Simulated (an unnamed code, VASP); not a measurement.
# One calculation of Al5InAs6, two programs

The input INCAR:

```
PREC = Accurate ; ENCUT = 520
EDIFF = 1E-6 ; ISMEAR = 0
SIGMA = 0.1 ; LREAL = False
LASPH = True ; NELM = 100
ALGO = Normal ; ISIF = 2
LWAVE = False ; LCHARG = True
GGA = PE ; LELF = True
LVHAR = True ; NBANDS = 41
```

The input KPOINTS:

```
regular mesh
0
Gamma
  3 3 3
```

The input POSCAR:

```
Al5InAs6
1.0
    3.3480581200      1.9330022600      6.3564685600
   -3.3480581200      1.9330022600      6.3564685600
    0.0000000000     -3.8660045200      6.3564685600
Al In As
5 1 6
Direct
    0.8331372900      0.1664706300      0.4998039600
    0.1664706300      0.4998039600      0.8331372900
    0.4998039600      0.8331372900      0.1664706300
    0.9998039600      0.9998039600      0.9998039600
    0.6664706300      0.6664706300      0.6664706300
    0.3331372900      0.3331372900      0.3331372900
    0.7083627200      0.0416960500      0.3750293900
    0.0416960500      0.3750293900      0.7083627200
    0.3750293900      0.7083627200      0.0416960500
    0.8750293900      0.8750293900      0.8750293900
    0.2083627200      0.2083627200      0.2083627200
    0.5416960500      0.5416960500      0.5416960500
```

Input for the unnamed code:

```yaml
crystal:
  lattice:
    - [3.34805812, 1.93300226, 6.35646856]
    - [-3.34805812, 1.93300226, 6.35646856]
    - [0.0, -3.86600452, 6.35646856]
  atoms:
    - { symbol: Al, position: [0.83313729, 0.16647063, 0.49980396] }
    - { symbol: Al, position: [0.16647063, 0.49980396, 0.83313729] }
    - { symbol: Al, position: [0.49980396, 0.83313729, 0.16647063] }
    - { symbol: Al, position: [0.99980396, 0.99980396, 0.99980396] }
    - { symbol: Al, position: [0.66647063, 0.66647063, 0.66647063] }
    - { symbol: In, position: [0.33313729, 0.33313729, 0.33313729] }
    - { symbol: As, position: [0.70836272, 0.04169605, 0.37502939] }
    - { symbol: As, position: [0.04169605, 0.37502939, 0.70836272] }
    - { symbol: As, position: [0.37502939, 0.70836272, 0.04169605] }
    - { symbol: As, position: [0.87502939, 0.87502939, 0.87502939] }
    - { symbol: As, position: [0.20836272, 0.20836272, 0.20836272] }
    - { symbol: As, position: [0.54169605, 0.54169605, 0.54169605] }
basis:
  ecutwfc: 420
kpoints:
  mp_grid: { grid: [3, 3, 3] }
hamiltonian:
  xc: pbe
scf:
  occupations: { method: gaussian, width: 0.1 }
  lower_state_search: "off"
output:
  forces: true
  stress: true
  eigenvalues: true
```

Alike in both runs: task single point; functional PBE; k mesh 3 × 3 × 3; occupations gaussian, width 0.1 eV; no spin polarisation.

|  | VASP | unnamed code |
| --- | --- | --- |
| version | VASP 6.6.1 | unnamed code |
| potentials or method | VASP PAW PBE potentials, release 64 (Al, In_d, As) | scalar-relativistic, plane waves, PAW |
| plane-wave cutoff (eV) | 520 | 420 |
| valence electrons in the cell | 58 | 118 |

The unnamed code gave:

* gap on the k mesh at the Fermi level (eV): 1.81
* least direct gap on the mesh (eV): 1.99
* pressure (GPa): 16.6
* traceless stress, the component that is largest in VASP (GPa): 0.12
* rms of the force components (eV/Å): 0.747

Problem. Estimate VASP's values.

Solution. gap on the k mesh at the Fermi level (eV): 1.79; least direct gap on the mesh (eV): 1.98; pressure (GPa): 16.9; traceless stress, the component that is largest in VASP (GPa): 0.13; rms of the force components (eV/Å): 0.746.

Atom by atom the forces differ by 0.001 eV/Å (rms over components). VASP's potentials hold 58 valence electrons a cell and the unnamed code's 118, so a difference there can come from the potentials and not from the codes.

Time and hardware:

- unnamed code: 2.9 s of wall time on 4 threads of an Arm Neoverse V2, started by `dft run input.yaml --threads 4 --pin off --max-ram 8192MiB --backend cpu --events-out ev --progress --plain --runs-dir out`.

Each run was timed once on a shared host, so it is rough. A time includes anything else that the run computed. The unnamed code was a development build.
